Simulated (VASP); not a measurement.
# LaAs in VASP: single point with PBE+D3(BJ)

Aim: the single point of LaAs with PBE+D3(BJ).

All numbers are computed with VASP 6.6.1; they aren't measurements. Logs are shortened: lines on timing, memory, paths and dates and some standing lists are left out, and cuts for length are marked.

### 1 The cell of the first run

The cell holds a slab with vacuum, 2 atoms: a = 4.200 Å, b = 4.200 Å, c = 28.000 Å, α = 90.00°, β = 90.00°, γ = 90.00°.

### 2 Single point, PBE+D3(BJ)

POSCAR reads:

```
LaAs
1.0
    4.2001342927      0.0000000000      0.0000000000
    0.0000000000      4.2001342927      0.0000000000
    0.0000000000      0.0000000000     28.0000000000
La As
1 1
Direct
    0.0000000000      0.0000000000      0.4999943016
    0.5000000000      0.5000000000      0.5000056984
```

INCAR.step1 reads:

```
SYSTEM = LaAs
ALGO = Normal ; DIPOL = 0.5 0.5 0.500
EDIFF = 1E-6 ; ENCUT = 400
GGA = PE ; GGA_COMPAT = .FALSE.
IDIPOL = 3 ; ISIF = 2
ISMEAR = 0 ; IVDW = 12
LASPH = .TRUE. ; LCHARG = .TRUE.
LDIPOL = .TRUE. ; LMAXMIX = 6
LORBIT = 11 ; LREAL = .FALSE.
LWAVE = .FALSE. ; NBANDS = 15
NEDOS = 2001 ; NELM = 200
NELMDL = -8 ; PREC = Accurate
SIGMA = 0.01
```

KPOINTS.step1 reads:

```
k-points
0
G
  8 8 1
  0 0 0
```

INCAR.step2 reads:

```
SYSTEM = LaAs
ALGO = Normal ; DIPOL = 0.5 0.5 0.500
EDIFF = 1E-6 ; ENCUT = 400
GGA = PE ; GGA_COMPAT = .FALSE.
ICHARG = 11 ; IDIPOL = 3
ISIF = 2 ; ISMEAR = -5
IVDW = 12 ; LASPH = .TRUE.
LCHARG = .FALSE. ; LDIPOL = .TRUE.
LMAXMIX = 6 ; LORBIT = 10
LREAL = .FALSE. ; LWAVE = .FALSE.
NEDOS = 1001 ; NELM = 200
NELMDL = -8 ; PREC = Accurate
SIGMA = 0.01
```

KPOINTS.step2 reads:

```
k-points
0
G
  12 12 1
  0 0 0
```

Potentials or basis: VASP PAW PBE potentials, release 64 (La, As).

Command:

```
$ cat potpaw_PBE.64/La/POTCAR potpaw_PBE.64/As/POTCAR > POTCAR
$ cp INCAR.step1 INCAR
$ cp KPOINTS.step1 KPOINTS
$ mpirun -np 1 vasp_std > vasp.out
$ cp INCAR.step2 INCAR
$ cp KPOINTS.step2 KPOINTS
$ mpirun -np 1 vasp_std > vasp.out
```

OUTCAR:

```text
SYSTEM = LaAs
   EDIFF = 1E-6
   ENCUT = 400
   GGA = PE
   ICHARG = 11
   ISIF = 2
   ISMEAR = -5
   IVDW = 12
   LASPH = .TRUE.
   LORBIT = 10
   LREAL = .FALSE.
   NELM = 200
   NELMDL = -8
   PREC = Accurate
 IVDW          = 12

 ion  position               nearest neighbor table
   1  0.000  0.000  0.500-   2 2.97   2 2.97   2 2.97   2 2.97
   2  0.500  0.500  0.500-   1 2.97   1 2.97   1 2.97   1 2.97

  LATTYP: Found a simple tetragonal cell.
 ALAT       =     4.2001342927
 C/A-ratio  =     6.6664535105

  Lattice vectors:

 A1 = (   4.2001342927,   0.0000000000,   0.0000000000)
 A2 = (   0.0000000000,   4.2001342927,   0.0000000000)
 A3 = (   0.0000000000,   0.0000000000,  28.0000000000)

Analysis of symmetry for initial positions (statically):
=====================================================================
 Subroutine PRICEL returns:
 Original cell was already a primitive cell.

 Routine SETGRP: Setting up the symmetry group for a
 simple tetragonal supercell.

 Subroutine GETGRP returns: Found  8 space group operations
 (whereof  8 operations were pure point group operations)
 out of a pool of 16 trial point group operations.

The static configuration has the point symmetry C_4v.

Analysis of symmetry for dynamics (positions and initial velocities):
=====================================================================
 Subroutine PRICEL returns:
 Original cell was already a primitive cell.

 Routine SETGRP: Setting up the symmetry group for a
 simple tetragonal supercell.

 Subroutine GETGRP returns: Found  8 space group operations
 (whereof  8 operations were pure point group operations)
 out of a pool of 16 trial point group operations.

The dynamic configuration has the point symmetry C_4v.

 Subroutine INISYM returns: Found  8 space group operations
 (whereof  8 operations are pure point group operations),
 and found     1 'primitive' translations

----------------------------------------------------------------------------------------

                                     Primitive cell

  volume of cell :     493.9516

  direct lattice vectors                    reciprocal lattice vectors
     4.200134293  0.000000000  0.000000000     0.238087625  0.000000000  0.000000000
     0.000000000  4.200134293  0.000000000     0.000000000  0.238087625  0.000000000
     0.000000000  0.000000000 28.000000000     0.000000000  0.000000000  0.035714286

  length of vectors
     4.200134293  4.200134293 28.000000000     0.238087625  0.238087625  0.035714286

  position of ions in fractional coordinates (direct lattice)
     0.000000000  0.000000000  0.499994302
     0.500000000  0.500000000  0.500005698

  ion indices of the primitive-cell ions
   primitive index   ion index
                 1           1
                 2           2

----------------------------------------------------------------------------------------

 KPOINTS: k-points

Automatic generation of k-mesh.
 Grid dimensions read from file:
 generate k-points for:   12   12    1

 Generating k-lattice:

  Cartesian coordinates                     Fractional coordinates (reciprocal lattice)
     0.019840635  0.000000000  0.000000000     0.083333333  0.000000000  0.000000000
     0.000000000  0.019840635  0.000000000     0.000000000  0.083333333  0.000000000
     0.000000000  0.000000000  0.035714286     0.000000000  0.000000000  1.000000000

  Length of vectors
     0.019840635  0.019840635  0.035714286

  Shift w.r.t. Gamma in fractional coordinates (k-lattice)
     0.000000000  0.000000000  0.000000000

 TETIRR: Found    222 inequivalent tetrahedra from      864

 Subroutine IBZKPT returns following result:
 ===========================================

 Found     28 irreducible k-points:

 Following reciprocal coordinates:
            Coordinates               Weight
  0.000000  0.000000  0.000000      1.000000
  0.083333  0.000000  0.000000      4.000000
  0.166667  0.000000  0.000000      4.000000
  0.250000  0.000000  0.000000      4.000000
  0.333333  0.000000  0.000000      4.000000
  0.416667  0.000000  0.000000      4.000000
[... 16 lines left out ...]
  0.333333  0.333333  0.000000      4.000000
  0.416667  0.333333  0.000000      8.000000
 [... further k-points ...]
   k-points           NKPTS =     28   k-points in BZ     NKDIM =     28   number of bands    NBANDS=     12
   number of dos      NEDOS =   1001   number of ions     NIONS =      2
   total plane-waves  NPLWV = 150528
   dimension x,y,z NGX =    28 NGY =   28 NGZ =  192
   dimension x,y,z NGXF=    56 NGYF=   56 NGZF=  384
   ions per type =               1   1
   NGX,Y,Z   is equivalent  to a cutoff of  11.08, 11.08, 11.40 a.u.
   NGXF,Y,Z  is equivalent  to a cutoff of  22.17, 22.17, 22.80 a.u.
 SYSTEM =  LaAs
   PREC   = accura    normal or accurate (medium, high low for compatibility)
   ISTART =      0    job   : 0-new  1-cont  2-samecut
   ICHARG =     11    charge: 1-file 2-atom 10-const
   ISPIN  =      1    spin polarized calculation?
   LNONCOLLINEAR =      F non collinear calculations
   LSORBIT =      F    spin-orbit coupling
   LASPH  =      T    aspherical Exc in radial PAW
   ENCUT  =  400.0 eV  29.40 Ry    5.42 a.u.   6.85  6.85 45.66*2*pi/ulx,y,z
   NELM   =    200;   NELMIN=  2; NELMDL= -8     # of ELM steps
   EDIFF  = 0.1E-05   stopping-criterion for ELM
   LREAL  =      F    real-space projection
   EDIFFG = 0.1E-04   stopping-criterion for IOM
   NSW    =      0    number of steps for IOM
   IBRION =     -1    ionic relax: 0-MD 1-quasi-New 2-CG
   NFREE  =      0    steps in history (QN), initial steepest desc. (CG)
   ISIF   =      2    stress and relaxation
   ISYM   =      2    0-nonsym 1-usesym 2-fastsym
   POTIM  = 0.5000    time-step for ionic-motion
   TEBEG  =    0.0;   TEEND  =   0.0 temperature during run
   PSTRESS=    0.0 pullay stress
   NELECT =      16.0000    total number of electrons
   NUPDOWN=      -1.0000    fix difference up-down
   EMIN   =  10.00;   EMAX   =-10.00  energy-range for DOS
   EFERMI =   0.00;   METHOD = LEGACY
   ISMEAR =    -5;   SIGMA  =   0.01  broadening in eV -4-tet -1-fermi 0-gaus
   EFERMI_NEDOS =   21; number of points for ismear=-14 and -15
   IALGO  =     38    algorithm
   IMIX   =      4    mixing-type and parameters
     AMIX     =   0.40;   BMIX     =  1.00
     AMIX_MAG =   1.60;   BMIX_MAG =  1.00
  volume/ion in A,a.u.               =     246.98      1666.67
  Fermi-wavevector in a.u.,A,eV,Ry     =   0.521859  0.986171  3.705371  0.272337
  Thomas-Fermi vector in A             =   1.540390
   LORBIT       =     10    0 simple, 1 ext, 2 COOP (PROOUT), +10 PAW based schemes
   GGA     = PE    functional components
   LHFCALC =     F    Hartree Fock is set to
   AEXX    =    0.0000 exact exchange contribution
   IVDW    =    12    specifies the selected vdW correction
   LEPSILON=     F    determine dielectric tensor
   LRPA    =     F    only Hartree local field effects (RPA)
 non-spin polarized calculation
 Fermi weights with tetrahedron method with Bloechl corrections
  energy-cutoff  :      400.00
  volume of cell :      493.95
 maximum number of plane-waves:      9060
 NGX is ok and might be reduce to    28

 number of electron      15.9999998 magnetization

 dipolmoment           0.000000      0.000000      0.000179 electrons x Angstroem

 Free energy of the ion-electron system (eV)
  ---------------------------------------------------
  ext. energy  EPLUGINS =         0.00000000
  ---------------------------------------------------
  free energy    TOTEN  =       -11.15767844 eV

  energy without entropy =      -11.15767844  energy(sigma->0) =      -11.15767844

 E-fermi :  -2.1340     XC(G=0):  -1.6400

 val. band max:       -2.1373449484   @ k =   0.0000   0.0000   0.0000
 cond. band min:      -2.0670071659   @ k =   0.0000   0.0000   0.0000
 fundamental gap:      0.0703377826
 Fermi energy:        -2.1340295840

 k-point     1 :       0.0000    0.0000    0.0000
  band No.  band energies     occupation
      1     -34.9347      2.00000
      2     -18.8964      2.00000
      3     -18.4676      2.00000
      4     -18.4676      2.00000
      5     -11.7590      2.00000
      6      -3.2730      2.00000
      7      -2.1373      2.00000
      8      -2.1373      2.00000
      9      -2.0670      0.00000
     10      -1.3475      0.00000
     11      -0.1498      0.00000
     12      -0.1423      0.00000

 k-point     2 :       0.0833    0.0000    0.0000
  band No.  band energies     occupation
      1     -34.9334      2.00000
      2     -18.8943      2.00000
      3     -18.5001      2.00000
      4     -18.4633      2.00000
      5     -11.6918      2.00000
      6      -3.2988      2.00000
      7      -2.5935      2.00000
      8      -2.3316      2.00000
      9      -1.7271      0.00000
     10      -1.2995      0.00000
     11      -0.1728      0.00000
     12      -0.1319      0.00000
[... 301 lines left out ...]
 k-point    23 :       0.3333    0.3333    0.0000
  band No.  band energies     occupation
      1     -34.9058      2.00000
      2     -18.8519      2.00000
      3     -18.7237      2.00000
      4     -18.6775      2.00000
      5     -11.2438      2.00000
      6      -3.9744      2.00000
      7      -3.1413      2.00000
      8      -2.8485      2.00000
      9      -0.8467      0.00000
     10      -0.3185      0.00000
     11      -0.2683      0.00000
     12      -0.0667      0.00000

 k-point    24 :       0.4167    0.3333    0.0000
  band No.  band energies     occupation
      1     -34.9023      2.00000
      2     -18.8468      2.00000
      3     -18.7674      2.00000
      4     -18.6715      2.00000
      5     -11.3212      2.00000
      6      -3.6339      2.00000
      7      -3.0157      2.00000
      8      -2.8886      2.00000
      9      -0.9001      0.00000
     10      -0.4380      0.00000
     11      -0.1841      0.00000
     12      -0.0733      0.00000

 [... further k-points ...]

------------------------ aborting loop because EDIFF is reached ----------------------------------------

 vacuum level on the upper side and lower side of the slab       (xc-potential included)        -0.005        -0.007

 Edisp (eV)   -0.30268

 E8    (eV) :    -0.1598

  FORCE on cell =-STRESS in cart. coord.  units (eV):
  Direction    XX          YY          ZZ          XY          YZ          ZX
  --------------------------------------------------------------------------------------
  -------------------------------------------------------------------------------------
  Total      -0.13902    -0.13902    -0.08851     0.00000     0.00000     0.00000
  in kB      -0.45092    -0.45092    -0.28710     0.00000     0.00000     0.00000
  external pressure =       -0.40 kB  Pullay stress =        0.00 kB

 VOLUME and BASIS-vectors are now :
 -----------------------------------------------------------------------------
  energy-cutoff  :      400.00
  volume of cell :      493.95
      direct lattice vectors                 reciprocal lattice vectors
     4.200134293  0.000000000  0.000000000     0.238087625  0.000000000  0.000000000
     0.000000000  4.200134293  0.000000000     0.000000000  0.238087625  0.000000000
     0.000000000  0.000000000 28.000000000     0.000000000  0.000000000  0.035714286

 POSITION                                       TOTAL-FORCE (eV/Angst)
 -----------------------------------------------------------------------------------
      0.00000      0.00000     13.99984         0.000000      0.000000      0.000439
      2.10007      2.10007     14.00016         0.000000      0.000000     -0.000439
 -----------------------------------------------------------------------------------
    total drift:                                0.000000      0.000000     -0.000312

  FREE ENERGIE OF THE ION-ELECTRON SYSTEM (eV)
  ---------------------------------------------------
  free  energy   TOTEN  =       -11.4603625819 eV

  energy  without entropy=      -11.4603625819  energy(sigma->0) =      -11.46036258

 vacuum level on the upper side and lower side of the slab         1.165         1.163

 total charge

# of ion       s       p       d       f       tot
--------------------------------------------------
    1        2.011   5.655   0.665   0.166   8.497
    2        1.221   1.597   0.008   0.000   2.826
--------------------------------------------------
tot          3.232   7.251   0.673   0.166  11.323
```

Wall time 4.1 min (1 thread of Intel Xeon (Emerald Rapids), shared host); peak memory 0.48 GiB.

What came out:

| Quantity | Value |
| --- | --- |
| Valence electrons inside the program's atomic spheres | La 8.50; As 2.83 |
| Dispersion energy per atom | -0.151 eV |

Levels at points of the mesh, in eV from the valence-band top:
```csv
k point,band 6,band 7,band 8,band 9,band 10,band 11
"(0.00, 0.00, 0.00)",-1.14,0.00,0.00,0.07,0.79,1.99
"(0.50, 0.00, 0.00)",-2.90,-1.81,-1.54,1.77,1.88,1.91
"(0.50, 0.50, 0.00)",-0.55,-0.55,-0.37,1.02,1.02,2.06
```

Caveat: spin-orbit coupling is left out, which moves the levels of the heavy elements.
